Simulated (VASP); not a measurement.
# Mn (Im-3m) in VASP: single point with PBEsol

Aim: the single point of Mn with PBEsol.

All numbers are computed with VASP 6.6.1; they aren't measurements. Logs are shortened: lines on timing, memory, paths and dates and some standing lists are left out, and cuts for length are marked.

## Step 1: The cell of the first run

Symmetry: Im-3m, No. 229, cubic system. The conventional cell has a = 2.756 Å, b = 2.756 Å, c = 2.756 Å, α = 90.00°, β = 90.00°, γ = 90.00°. Mn (site symmetry m-3m) has 14 Mn at 2.39 to 2.76 Å within 3.2 Å.

This isn't the form of Mn at room conditions, which is a 58-atom cubic cell.

## Step 2: Single point, PBEsol, collinear spin, ferromagnetic start

INCAR

```
ALGO = Fast
EDIFF = 1E-6
ENCUT = 520
GGA = PS
ISIF = 2
ISMEAR = 0
ISPIN = 2
LASPH = True
LCHARG = False
LMAXMIX = 4
LORBIT = 11
LREAL = False
LWAVE = False
MAGMOM = 0.71
NBANDS = 16
NELM = 150
PREC = Accurate
SIGMA = 0.1
```

KPOINTS

```
k-points
0
Gamma
  28 28 28
```

POSCAR

```
Mn
1.0
   -1.3781617343      1.3781617343      1.3781617343
    1.3781617343     -1.3781617343      1.3781617343
    1.3781617343      1.3781617343     -1.3781617343
Mn
1
Direct
    0.0000000000      0.0000000000      0.0000000000
```

Potentials or basis: VASP PAW PBE potentials, release 64 (Mn_pv).

Run with:

```sh
$ cat potpaw_PBE.64/Mn_pv/POTCAR > POTCAR
$ mpirun -np 1 vasp_std > vasp.out
```

OUTCAR:

```text
EDIFF = 1E-6
   ENCUT = 520
   GGA = PS
   ISIF = 2
   ISMEAR = 0
   ISPIN = 2
   LASPH = True
   LORBIT = 11
   LREAL = False
   NELM = 150
   PREC = Accurate

 ion  position               nearest neighbor table
   1  0.000  0.000  0.000-

  LATTYP: Found a body centered cubic cell.
 ALAT       =     2.7563234686

  Lattice vectors:

 A1 = (  -1.3781617343,   1.3781617343,   1.3781617343)
 A2 = (   1.3781617343,  -1.3781617343,   1.3781617343)
 A3 = (   1.3781617343,   1.3781617343,  -1.3781617343)

Analysis of symmetry for initial positions (statically):
=====================================================================
 Subroutine PRICEL returns:
 Original cell was already a primitive cell.

 Routine SETGRP: Setting up the symmetry group for a
 body centered cubic supercell.

 Subroutine GETGRP returns: Found 48 space group operations
 (whereof 48 operations were pure point group operations)
 out of a pool of 48 trial point group operations.

The static configuration has the point symmetry O_h .

Analysis of symmetry for dynamics (positions and initial velocities):
=====================================================================
 Subroutine PRICEL returns:
 Original cell was already a primitive cell.

 Routine SETGRP: Setting up the symmetry group for a
 body centered cubic supercell.

 Subroutine GETGRP returns: Found 48 space group operations
 (whereof 48 operations were pure point group operations)
 out of a pool of 48 trial point group operations.

The dynamic configuration has the point symmetry O_h .

Analysis of structural, dynamic, and magnetic symmetry:
=====================================================================
 Subroutine PRICEL returns:
 Original cell was already a primitive cell.

 Routine SETGRP: Setting up the symmetry group for a
 body centered cubic supercell.

 Subroutine GETGRP returns: Found 48 space group operations
 (whereof 48 operations were pure point group operations)
 out of a pool of 48 trial point group operations.

The overall configuration has the point symmetry O_h .

 Subroutine INISYM returns: Found 48 space group operations
 (whereof 48 operations are pure point group operations),
 and found     1 'primitive' translations

----------------------------------------------------------------------------------------

                                     Primitive cell

  volume of cell :      10.4703

  direct lattice vectors                    reciprocal lattice vectors
    -1.378161734  1.378161734  1.378161734     0.000000000  0.362802121  0.362802121
     1.378161734 -1.378161734  1.378161734     0.362802121  0.000000000  0.362802121
     1.378161734  1.378161734 -1.378161734     0.362802121  0.362802121  0.000000000

  length of vectors
     2.387046145  2.387046145  2.387046145     0.513079680  0.513079680  0.513079680

  position of ions in fractional coordinates (direct lattice)
     0.000000000  0.000000000  0.000000000

  ion indices of the primitive-cell ions
   primitive index   ion index
                 1           1

----------------------------------------------------------------------------------------

 KPOINTS: k-points

Automatic generation of k-mesh.
 Grid dimensions read from file:
 generate k-points for:   28   28   28

 Generating k-lattice:

  Cartesian coordinates                     Fractional coordinates (reciprocal lattice)
     0.000000000  0.012957219  0.012957219     0.035714286  0.000000000  0.000000000
     0.012957219  0.000000000  0.012957219     0.000000000  0.035714286  0.000000000
     0.012957219  0.012957219  0.000000000     0.000000000  0.000000000  0.035714286

  Length of vectors
     0.018324274  0.018324274  0.018324274

  Shift w.r.t. Gamma in fractional coordinates (k-lattice)
     0.000000000  0.000000000  0.000000000

 Subroutine IBZKPT returns following result:
 ===========================================

 Found    624 irreducible k-points:

 Following reciprocal coordinates:
            Coordinates               Weight
  0.000000  0.000000  0.000000      1.000000
  0.035714  0.000000  0.000000     12.000000
  0.071429  0.000000  0.000000     12.000000
  0.107143  0.000000  0.000000     12.000000
  0.142857  0.000000  0.000000     12.000000
  0.178571  0.000000  0.000000     12.000000
[... 16 lines left out ...]
  0.285714  0.035714  0.000000     48.000000
  0.321429  0.035714 -0.000000     48.000000
 [... further k-points ...]
   k-points           NKPTS =    624   k-points in BZ     NKDIM =    624   number of bands    NBANDS=     16
   number of dos      NEDOS =    301   number of ions     NIONS =      1
   total plane-waves  NPLWV =   5832
   dimension x,y,z NGX =    18 NGY =   18 NGZ =   18
   dimension x,y,z NGXF=    36 NGYF=   36 NGZF=   36
   ions per type =               1
   NGX,Y,Z   is equivalent  to a cutoff of  12.54, 12.54, 12.54 a.u.
   NGXF,Y,Z  is equivalent  to a cutoff of  25.07, 25.07, 25.07 a.u.
 SYSTEM =  unknown system
   PREC   = accura    normal or accurate (medium, high low for compatibility)
   ISTART =      0    job   : 0-new  1-cont  2-samecut
   ICHARG =      2    charge: 1-file 2-atom 10-const
   ISPIN  =      2    spin polarized calculation?
   LNONCOLLINEAR =      F non collinear calculations
   LSORBIT =      F    spin-orbit coupling
   LASPH  =      T    aspherical Exc in radial PAW
   ENCUT  =  520.0 eV  38.22 Ry    6.18 a.u.   4.44  4.44  4.44*2*pi/ulx,y,z
   NELM   =    150;   NELMIN=  2; NELMDL= -5     # of ELM steps
   EDIFF  = 0.1E-05   stopping-criterion for ELM
   LREAL  =      F    real-space projection
   EDIFFG = 0.1E-04   stopping-criterion for IOM
   NSW    =      0    number of steps for IOM
   IBRION =     -1    ionic relax: 0-MD 1-quasi-New 2-CG
   NFREE  =      0    steps in history (QN), initial steepest desc. (CG)
   ISIF   =      2    stress and relaxation
   ISYM   =      2    0-nonsym 1-usesym 2-fastsym
   POTIM  = 0.5000    time-step for ionic-motion
   TEBEG  =    0.0;   TEEND  =   0.0 temperature during run
   PSTRESS=    0.0 pullay stress
   NELECT =      13.0000    total number of electrons
   NUPDOWN=      -1.0000    fix difference up-down
   EMIN   =  10.00;   EMAX   =-10.00  energy-range for DOS
   EFERMI =   0.00;   METHOD = LEGACY
   ISMEAR =     0;   SIGMA  =   0.10  broadening in eV -4-tet -1-fermi 0-gaus
   EFERMI_NEDOS =   21; number of points for ismear=-14 and -15
   IALGO  =     68    algorithm
   IMIX   =      4    mixing-type and parameters
     AMIX     =   0.40;   BMIX     =  1.00
     AMIX_MAG =   1.60;   BMIX_MAG =  1.00
  volume/ion in A,a.u.               =      10.47        70.66
  Fermi-wavevector in a.u.,A,eV,Ry     =   1.759553  3.325074 42.124016  3.096028
  Thomas-Fermi vector in A             =   2.828493
   LORBIT       =     11    0 simple, 1 ext, 2 COOP (PROOUT), +10 PAW based schemes
   GGA     = PS    functional components
   LHFCALC =     F    Hartree Fock is set to
   AEXX    =    0.0000 exact exchange contribution
   IVDW    =     0    specifies the selected vdW correction
   LEPSILON=     F    determine dielectric tensor
   LRPA    =     F    only Hartree local field effects (RPA)
 spin polarized calculation
 RMM-DIIS sequential band-by-band and
 Gauss-broadening in eV      SIGMA  =   0.10
  energy-cutoff  :      520.00
  volume of cell :       10.47
 maximum number of plane-waves:       321
 NGX is ok and might be reduce to    18

 number of electron      12.9999979 magnetization       0.6682411

 Free energy of the ion-electron system (eV)
  ---------------------------------------------------
  ext. energy  EPLUGINS =         0.00000000
  ---------------------------------------------------
  free energy    TOTEN  =        -9.59697055 eV

  energy without entropy =       -9.58700883  energy(sigma->0) =       -9.59198969

 E-fermi :  11.0306     XC(G=0): -14.3467

 val. band max:       11.0304527631   @ k =   0.5000   0.5000   0.0357
 cond. band min:      11.0309576534   @ k =  -0.3214   0.3571   0.2857
 fundamental gap:      0.0005048902
 Fermi energy:        11.0306379581

 spin component 1

 k-point     1 :       0.0000    0.0000    0.0000
  band No.  band energies     occupation
      1     -37.1102      1.00000
      2     -37.1102      1.00000
      3     -37.1102      1.00000
      4       2.1958      1.00000
      5       9.1598      1.00000
      6       9.1598      1.00000
[... 8 lines left out ...]
     15      42.5043      0.00000
     16      46.9569      0.00000

 k-point     2 :       0.0357    0.0000    0.0000
  band No.  band energies     occupation
      1     -37.1210      1.00000
      2     -37.1136      1.00000
      3     -37.1103      1.00000
      4       2.2546      1.00000
      5       9.1390      1.00000
      6       9.1575      1.00000
[... 8 lines left out ...]
     15      42.6638      0.00000
     16      45.9363      0.00000
[... 387 lines left out ...]
      5       8.1362      1.00000
      6       9.0373      1.00000
[... 8 lines left out ...]
     15      42.6077      0.00000
     16      44.0502      0.00000

 k-point    24 :       0.3214    0.0357   -0.0000
  band No.  band energies     occupation
      1     -37.7516      1.00000
      2     -37.3155      1.00000
      3     -37.1178      1.00000
      4       5.6010      1.00000
      5       7.9940      1.00000
      6       9.3790      1.00000
[... 8 lines left out ...]
     15      42.8789      0.00000
     16      45.0502      0.00000

 [... further k-points ...]

 spin component 2

 k-point     1 :       0.0000    0.0000    0.0000
  band No.  band energies     occupation
      1     -36.3633      1.00000
      2     -36.3633      1.00000
      3     -36.3633      1.00000
      4       2.3283      1.00000
      5       9.7304      1.00000
      6       9.7304      1.00000
[... 8 lines left out ...]
     15      42.6461      0.00000
     16      47.2124      0.00000

 k-point     2 :       0.0357    0.0000    0.0000
  band No.  band energies     occupation
      1     -36.3743      1.00000
      2     -36.3667      1.00000
      3     -36.3633      1.00000
      4       2.3872      1.00000
      5       9.7086      1.00000
      6       9.7274      1.00000
[... 8 lines left out ...]
     15      45.7558      0.00000
     16      46.2188      0.00000
[... 387 lines left out ...]
      5       8.6633      1.00000
      6       9.4780      1.00000
[... 8 lines left out ...]
     15      43.7556      0.00000
     16      45.7524      0.00000

 k-point    24 :       0.3214    0.0357   -0.0000
  band No.  band energies     occupation
      1     -37.0214      1.00000
      2     -36.5730      1.00000
      3     -36.3711      1.00000
      4       5.8828      1.00000
      5       8.5157      1.00000
      6       9.7547      1.00000
[... 8 lines left out ...]
     15      44.6608      0.00000
     16      46.2835      0.00000

 [... further k-points ...]
[... 5 lines left out ...]
  --------------------------------------------------------------------------------------
  -------------------------------------------------------------------------------------
  Total        0.0087531      0.0087531      0.0087531     -0.0000000     -0.0000000      0.0000000
  in kB        1.3394049      1.3394049      1.3394049     -0.0000000     -0.0000000      0.0000000
  external PRESSURE =       1.3394049 kB  Pullay stress =       0.0000000 kB

 VOLUME and BASIS-vectors are now :
 -----------------------------------------------------------------------------
  energy-cutoff  :      520.00
  volume of cell :       10.47
      direct lattice vectors                 reciprocal lattice vectors
    -1.378161734  1.378161734  1.378161734     0.000000000  0.362802121  0.362802121
     1.378161734 -1.378161734  1.378161734     0.362802121  0.000000000  0.362802121
     1.378161734  1.378161734 -1.378161734     0.362802121  0.362802121  0.000000000

 POSITION                                       TOTAL-FORCE (eV/Angst)
 -----------------------------------------------------------------------------------
      0.00000      0.00000      0.00000         0.000000      0.000000      0.000000
 -----------------------------------------------------------------------------------
    total drift:                                0.000000      0.000000      0.000000

  FREE ENERGIE OF THE ION-ELECTRON SYSTEM (eV)
  ---------------------------------------------------
  free  energy   TOTEN  =        -9.5969705472 eV

  energy  without entropy=       -9.5870088332  energy(sigma->0) =       -9.59198969

 total charge

# of ion       s       p       d       tot
------------------------------------------
    1        0.431   6.432   5.173  12.035

 magnetization (x)

# of ion       s       p       d       tot
------------------------------------------
    1       -0.003  -0.008   0.674   0.663
```

It took 1.7 min on 1 thread of Intel Xeon 6975P-C (Granite Rapids), shared host; peak memory 0.26 GiB.

Results:

```
Free energy                                           : -9.5970 eV
Pressure                                              : 0.1 GPa
Net moment                                            : 0.67 μB per cell
Site moments                                          : Mn +0.66 μB
Valence electrons inside the program's atomic spheres : Mn 12.04
```

Levels at points of the mesh, in eV from the Fermi level:
Spin up:
```
           k point  band 3  band 4  band 5  band 6  band 7  band 8  band 9  band 10  band 11  band 12
(0.00, 0.00, 0.00)  -48.14   -8.83   -1.87   -1.87   -1.87    0.01    0.01    23.95    23.95    23.95
(0.50, 0.00, 0.00)  -48.15   -5.29   -3.36    0.04    0.32    0.65    1.77     9.41    18.13    21.96
(0.50, 0.50, 0.50)  -48.72   -5.22   -5.22    1.39    1.39    1.39   10.74    10.74    10.74    17.47
```
Spin down:
```
           k point  band 3  band 4  band 5  band 6  band 7  band 8  band 9  band 10
(0.00, 0.00, 0.00)  -47.39   -8.70   -1.30   -1.30   -1.30    0.80    0.80    23.98
(0.50, 0.00, 0.00)  -47.40   -4.89   -2.85    0.77    0.78    1.12    2.43     9.86
(0.50, 0.50, 0.50)  -47.98   -4.70   -4.70    2.05    2.05    2.05   10.90    10.90
```

Caveat: the PAW data sets were made with another functional, which shifts forces and pressure a little.
